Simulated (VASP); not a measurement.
# ZrC3 (R32) in VASP: single point with PBE

Aim: the single point of ZrC3 with PBE.

Everything below comes from runs of VASP 6.6.1. Logs are shortened: lines on timing, memory, paths and dates and some standing lists are left out, and cuts for length are marked.

### Step 1. The cell of the first run

The structure is trigonal, space group R32 (No. 155). The conventional cell has a = 4.463 Å, b = 4.463 Å, c = 7.852 Å, α = 90.00°, β = 90.00°, γ = 120.00°. Zr (site symmetry 32) has 12 C at 2.30 to 3.01 Å within 3.1 Å. C (site symmetry 2) has 2 C at 1.47 Å within 2.0 Å.

The cell was generated, and may not be a known phase.

### Step 2. Single point, PBE

Input file INCAR:

```
PREC     = Accurate       # precision mode
ENCUT    = 1300           # plane-wave cutoff, eV
EDIFF    = 1E-6           # SCF threshold, eV
ISMEAR   = 0              # smearing method
SIGMA    = 0.1            # smearing width, eV
LREAL    = F              # projectors in reciprocal space
LASPH    = T              # aspherical terms in the spheres
NELM     = 120            # most SCF steps
ALGO     = Normal         # electronic algorithm
ISIF     = 2              # what is computed and relaxed
LWAVE    = F              # write WAVECAR
LCHARG   = T              # write CHGCAR
GGA      = PE             # functional
LELF     = T              # ELF
LVHAR    = T            
NBANDS   = 20             # bands
GGA_COMPAT= F
```

Input file KPOINTS:

```
Automatic mesh
0
Gamma
  12 12 12
```

Input file POSCAR:

```
ZrC3
1.0
    2.2315608701      1.2883922691      2.6173833706
   -2.2315608701      1.2883922691      2.6173833706
    0.0000000000     -2.5767845382      2.6173833707
Zr C
1 3
Direct
    0.0000000000      0.0000000000      0.0000000000
    0.5000000000      0.3103981395      0.6896018605
    0.3103981395      0.6896018605      0.5000000000
    0.6896018605      0.5000000000      0.3103981395
```

Potentials or basis: VASP PAW PBE potentials, release 64 (Zr_sv, C_h).

The run is started by

```bash
$ cat potpaw_PBE.64/Zr_sv/POTCAR potpaw_PBE.64/C_h/POTCAR > POTCAR
$ mpirun -np 1 vasp_std > vasp.out
```

OUTCAR:

```text
PREC = Accurate
   ENCUT = 1300
   EDIFF = 1E-6
   ISMEAR = 0
   LREAL = F
   LASPH = T
   NELM = 120
   ISIF = 2
   GGA = PE

 ion  position               nearest neighbor table
   1  0.000  0.000  0.000-   4 2.30   2 2.30   4 2.30   2 2.30   3 2.30   3 2.30
   2  0.500  0.310  0.690-   3 1.47   4 1.47   1 2.30   1 2.30
   3  0.310  0.690  0.500-   2 1.47   4 1.47   1 2.30   1 2.30
   4  0.690  0.500  0.310-   3 1.47   2 1.47   1 2.30   1 2.30

  LATTYP: Found a trigonal (rhomboedric) cell.
 ALAT       =     3.6729435423
 COS(alpha) =     0.2617236350

  Lattice vectors:

 A1 = (   2.2315608701,   1.2883922691,   2.6173833706)
 A2 = (  -2.2315608701,   1.2883922691,   2.6173833706)
 A3 = (   0.0000000000,  -2.5767845382,   2.6173833707)

Analysis of symmetry for initial positions (statically):
=====================================================================
 Subroutine PRICEL returns:
 Original cell was already a primitive cell.

 Routine SETGRP: Setting up the symmetry group for a
 trigonal (rhombohedral) supercell.

 Subroutine GETGRP returns: Found  6 space group operations
 (whereof  6 operations were pure point group operations)
 out of a pool of 12 trial point group operations.

The static configuration has the point symmetry D_3 .

Analysis of symmetry for dynamics (positions and initial velocities):
=====================================================================
 Subroutine PRICEL returns:
 Original cell was already a primitive cell.

 Routine SETGRP: Setting up the symmetry group for a
 trigonal (rhombohedral) supercell.

 Subroutine GETGRP returns: Found  6 space group operations
 (whereof  6 operations were pure point group operations)
 out of a pool of 12 trial point group operations.

The dynamic configuration has the point symmetry D_3 .

 Subroutine INISYM returns: Found  6 space group operations
 (whereof  6 operations are pure point group operations),
 and found     1 'primitive' translations

----------------------------------------------------------------------------------------

                                     Primitive cell

  volume of cell :      45.1518

  direct lattice vectors                    reciprocal lattice vectors
     2.231560870  1.288392269  2.617383371     0.224058419  0.129360188  0.127353653
    -2.231560870  1.288392269  2.617383371    -0.224058419  0.129360188  0.127353653
     0.000000000 -2.576784538  2.617383371     0.000000000 -0.258720377  0.127353653

  length of vectors
     3.672943542  3.672943542  3.672943542     0.288366410  0.288366410  0.288366410

  position of ions in fractional coordinates (direct lattice)
     0.000000000  0.000000000  0.000000000
     0.500000000  0.310398140  0.689601860
     0.310398140  0.689601860  0.500000000
     0.689601860  0.500000000  0.310398140

  ion indices of the primitive-cell ions
   primitive index   ion index
                 1           1
                 2           2
                 3           3
                 4           4

----------------------------------------------------------------------------------------

 KPOINTS: Automatic mesh

Automatic generation of k-mesh.
 Grid dimensions read from file:
 generate k-points for:   12   12   12

 Generating k-lattice:

  Cartesian coordinates                     Fractional coordinates (reciprocal lattice)
     0.018671535  0.010780016  0.010612804     0.083333333 -0.000000000  0.000000000
    -0.018671535  0.010780016  0.010612804    -0.000000000  0.083333333  0.000000000
     0.000000000 -0.021560031  0.010612804    -0.000000000 -0.000000000  0.083333333

  Length of vectors
     0.024030534  0.024030534  0.024030534

  Shift w.r.t. Gamma in fractional coordinates (k-lattice)
     0.000000000  0.000000000  0.000000000

 Subroutine IBZKPT returns following result:
 ===========================================

 Found    189 irreducible k-points:

 Following reciprocal coordinates:
            Coordinates               Weight
  0.000000  0.000000  0.000000      1.000000
  0.083333  0.000000 -0.000000      6.000000
  0.166667  0.000000 -0.000000      6.000000
  0.250000  0.000000  0.000000      6.000000
  0.333333 -0.000000  0.000000      6.000000
  0.416667  0.000000 -0.000000      6.000000
[... 16 lines left out ...]
  0.500000  0.166667 -0.000000     12.000000
 -0.416667  0.166667 -0.000000     12.000000
 [... further k-points ...]
   k-points           NKPTS =    189   k-points in BZ     NKDIM =    189   number of bands    NBANDS=     20
   number of dos      NEDOS =    301   number of ions     NIONS =      4
   total plane-waves  NPLWV = 110592
   dimension x,y,z NGX =    48 NGY =   48 NGZ =   48
   dimension x,y,z NGXF=    96 NGYF=   96 NGZF=   96
   ions per type =               1   3
   NGX,Y,Z   is equivalent  to a cutoff of  21.73, 21.73, 21.73 a.u.
   NGXF,Y,Z  is equivalent  to a cutoff of  43.45, 43.45, 43.45 a.u.
 SYSTEM =  unknown system
   PREC   = accura    normal or accurate (medium, high low for compatibility)
   ISTART =      0    job   : 0-new  1-cont  2-samecut
   ICHARG =      2    charge: 1-file 2-atom 10-const
   ISPIN  =      1    spin polarized calculation?
   LNONCOLLINEAR =      F non collinear calculations
   LSORBIT =      F    spin-orbit coupling
   LASPH  =      T    aspherical Exc in radial PAW
   ENCUT  = 1300.0 eV  95.55 Ry    9.77 a.u.  10.80 10.80 10.80*2*pi/ulx,y,z
   NELM   =    120;   NELMIN=  2; NELMDL= -5     # of ELM steps
   EDIFF  = 0.1E-05   stopping-criterion for ELM
   LREAL  =      F    real-space projection
   EDIFFG = 0.1E-04   stopping-criterion for IOM
   NSW    =      0    number of steps for IOM
   IBRION =     -1    ionic relax: 0-MD 1-quasi-New 2-CG
   NFREE  =      0    steps in history (QN), initial steepest desc. (CG)
   ISIF   =      2    stress and relaxation
   ISYM   =      2    0-nonsym 1-usesym 2-fastsym
   POTIM  = 0.5000    time-step for ionic-motion
   TEBEG  =    0.0;   TEEND  =   0.0 temperature during run
   PSTRESS=    0.0 pullay stress
   NELECT =      24.0000    total number of electrons
   NUPDOWN=      -1.0000    fix difference up-down
   EMIN   =  10.00;   EMAX   =-10.00  energy-range for DOS
   EFERMI =   0.00;   METHOD = LEGACY
   ISMEAR =     0;   SIGMA  =   0.10  broadening in eV -4-tet -1-fermi 0-gaus
   EFERMI_NEDOS =   21; number of points for ismear=-14 and -15
   IALGO  =     38    algorithm
   IMIX   =      4    mixing-type and parameters
     AMIX     =   0.40;   BMIX     =  1.00
     AMIX_MAG =   1.60;   BMIX_MAG =  1.00
  volume/ion in A,a.u.               =      11.29        76.17
  Fermi-wavevector in a.u.,A,eV,Ry     =   1.326132  2.506026 23.927562  1.758626
  Thomas-Fermi vector in A             =   2.455541
   LORBIT       =      0    0 simple, 1 ext, 2 COOP (PROOUT), +10 PAW based schemes
   GGA     = PE    functional components
   LHFCALC =     F    Hartree Fock is set to
   AEXX    =    0.0000 exact exchange contribution
   IVDW    =     0    specifies the selected vdW correction
   LEPSILON=     F    determine dielectric tensor
   LRPA    =     F    only Hartree local field effects (RPA)
 non-spin polarized calculation
 Gauss-broadening in eV      SIGMA  =   0.10
  energy-cutoff  :     1300.00
  volume of cell :       45.15
 maximum number of plane-waves:      4844
 NGX is ok and might be reduce to    48

 number of electron      24.0000000 magnetization

 Free energy of the ion-electron system (eV)
  ---------------------------------------------------
  ext. energy  EPLUGINS =         0.00000000
  ---------------------------------------------------
  free energy    TOTEN  =       -34.04096725 eV

  energy without entropy =      -34.03850200  energy(sigma->0) =      -34.03973462

 E-fermi :   8.3893     XC(G=0): -11.3901

 val. band max:        8.3829098538   @ k =   0.2500   0.1667   0.0000
 cond. band min:       8.4018855182   @ k =  -0.3333   0.3333   0.3333
 fundamental gap:      0.0189756643
 Fermi energy:         8.3893303324

 k-point     1 :       0.0000    0.0000    0.0000
  band No.  band energies     occupation
      1     -40.8612      2.00000
      2     -18.8934      2.00000
      3     -18.8934      2.00000
      4     -18.8474      2.00000
      5     -10.1620      2.00000
      6       0.7757      2.00000
[... 12 lines left out ...]
     19      15.9477      0.00000
     20      17.5808      0.00000

 k-point     2 :       0.0833    0.0000   -0.0000
  band No.  band energies     occupation
      1     -40.8605      2.00000
      2     -18.9045      2.00000
      3     -18.8918      2.00000
      4     -18.8520      2.00000
      5     -10.1317      2.00000
      6       0.2853      2.00000
[... 12 lines left out ...]
     19      15.8916      0.00000
     20      17.6193      0.00000

 k-point     3 :       0.1667    0.0000   -0.0000
  band No.  band energies     occupation
      1     -40.8585      2.00000
      2     -18.9403      2.00000
      3     -18.8882      2.00000
      4     -18.8580      2.00000
      5     -10.0482      2.00000
      6      -0.3524      2.00000
[... 12 lines left out ...]
     19      15.8480      0.00000
     20      17.5183      0.00000

 k-point     4 :       0.2500    0.0000    0.0000
  band No.  band energies     occupation
      1     -40.8558      2.00000
      2     -18.9936      2.00000
      3     -18.8832      2.00000
      4     -18.8611      2.00000
      5      -9.9316      2.00000
      6      -0.9339      2.00000
[... 12 lines left out ...]
     19      16.0100      0.00000
     20      17.2300      0.00000

 k-point     5 :       0.3333   -0.0000    0.0000
  band No.  band energies     occupation
      1     -40.8530      2.00000
      2     -19.0477      2.00000
      3     -18.8781      2.00000
      4     -18.8625      2.00000
      5      -9.8117      2.00000
      6      -1.3991      2.00000
[... 12 lines left out ...]
     19      16.0432      0.00000
     20      17.2026      0.00000

 k-point     6 :       0.4167    0.0000   -0.0000
  band No.  band energies     occupation
      1     -40.8510      2.00000
      2     -19.0871      2.00000
      3     -18.8744      2.00000
      4     -18.8632      2.00000
      5      -9.7215      2.00000
      6      -1.7008      2.00000
[... 12 lines left out ...]
     19      15.7537      0.00000
     20      17.6944      0.00000

 k-point     7 :       0.5000    0.0000    0.0000
  band No.  band energies     occupation
      1     -40.8503      2.00000
      2     -19.1014      2.00000
      3     -18.8731      2.00000
      4     -18.8635      2.00000
      5      -9.6879      2.00000
      6      -1.8055      2.00000
[... 12 lines left out ...]
     19      15.6130      0.00000
     20      18.0526      0.00000
[... 277 lines left out ...]
 k-point    20 :       0.2500    0.1667    0.0000
  band No.  band energies     occupation
      1     -40.8535      2.00000
      2     -18.9778      2.00000
      3     -18.9173      2.00000
      4     -18.8712      2.00000
      5      -9.9323      2.00000
      6      -0.6524      2.00000
[... 12 lines left out ...]
     19      16.3331      0.00000
     20      17.8377      0.00000

 k-point    21 :       0.3333    0.1667    0.0000
  band No.  band energies     occupation
      1     -40.8508      2.00000
      2     -19.0305      2.00000
      3     -18.9127      2.00000
      4     -18.8702      2.00000
      5      -9.8420      2.00000
      6      -1.0010      2.00000
[... 12 lines left out ...]
     19      16.5444      0.00000
     20      17.3380      0.00000

 k-point    22 :       0.4167    0.1667   -0.0000
  band No.  band energies     occupation
      1     -40.8487      2.00000
      2     -19.0706      2.00000
      3     -18.9116      2.00000
      4     -18.8685      2.00000
      5      -9.7611      2.00000
      6      -1.3032      2.00000
[... 12 lines left out ...]
     19      16.4666      0.00000
     20      17.2624      0.00000

 k-point    23 :       0.5000    0.1667   -0.0000
  band No.  band energies     occupation
      1     -40.8479      2.00000
      2     -19.0876      2.00000
      3     -18.9142      2.00000
      4     -18.8672      2.00000
      5      -9.7119      2.00000
      6      -1.4989      2.00000
[... 12 lines left out ...]
     19      16.0805      0.00000
     20      17.8858      0.00000

 k-point    24 :      -0.4167    0.1667   -0.0000
  band No.  band energies     occupation
      1     -40.8484      2.00000
      2     -19.0775      2.00000
      3     -18.9193      2.00000
      4     -18.8666      2.00000
      5      -9.7088      2.00000
      6      -1.5578      2.00000
[... 12 lines left out ...]
     19      15.9798      0.00000
     20      18.2281      0.00000

 [... further k-points ...]
[... 5 lines left out ...]
  --------------------------------------------------------------------------------------
  -------------------------------------------------------------------------------------
  Total        0.0204628      0.0204628      0.0255695      0.0000000     -0.0000000      0.0000000
  in kB        0.7261060      0.7261060      0.9073119      0.0000000     -0.0000000      0.0000000
  external PRESSURE =       0.7865079 kB  Pullay stress =       0.0000000 kB

 VOLUME and BASIS-vectors are now :
 -----------------------------------------------------------------------------
  energy-cutoff  :     1300.00
  volume of cell :       45.15
      direct lattice vectors                 reciprocal lattice vectors
     2.231560870  1.288392269  2.617383371     0.224058419  0.129360188  0.127353653
    -2.231560870  1.288392269  2.617383371    -0.224058419  0.129360188  0.127353653
     0.000000000 -2.576784538  2.617383371     0.000000000 -0.258720377  0.127353653

 POSITION                                       TOTAL-FORCE (eV/Angst)
 -----------------------------------------------------------------------------------
      0.00000      0.00000      0.00000        -0.000000      0.000000     -0.000000
      0.42311     -0.73284      3.92608        -0.001646      0.002850     -0.000000
     -0.84622      0.00000      3.92608         0.003291      0.000000      0.000000
      0.42311      0.73284      3.92608        -0.001646     -0.002850      0.000000
 -----------------------------------------------------------------------------------
    total drift:                               -0.000000     -0.000000     -0.000000

  FREE ENERGIE OF THE ION-ELECTRON SYSTEM (eV)
  ---------------------------------------------------
  free  energy   TOTEN  =       -34.0409672459 eV

  energy  without entropy=      -34.0385019995  energy(sigma->0) =      -34.03973462
```

It took 9 min on 1 thread of Intel Xeon Platinum 8488C (Sapphire Rapids), shared host; peak memory 0.76 GiB.

What came out:

* Free energy: -34.0410 eV
* Pressure: 0.1 GPa
* Largest force: 0.003 eV/Å
* Band gap on the k mesh: zero (bands 12 and 13 overlap by 3.12 eV)

Forces in eV/Å, atoms in the order of the input:
```
Zr   0.000  0.000  0.000
C   -0.002  0.003  0.000
C    0.003  0.000  0.000
C   -0.002 -0.003  0.000
```
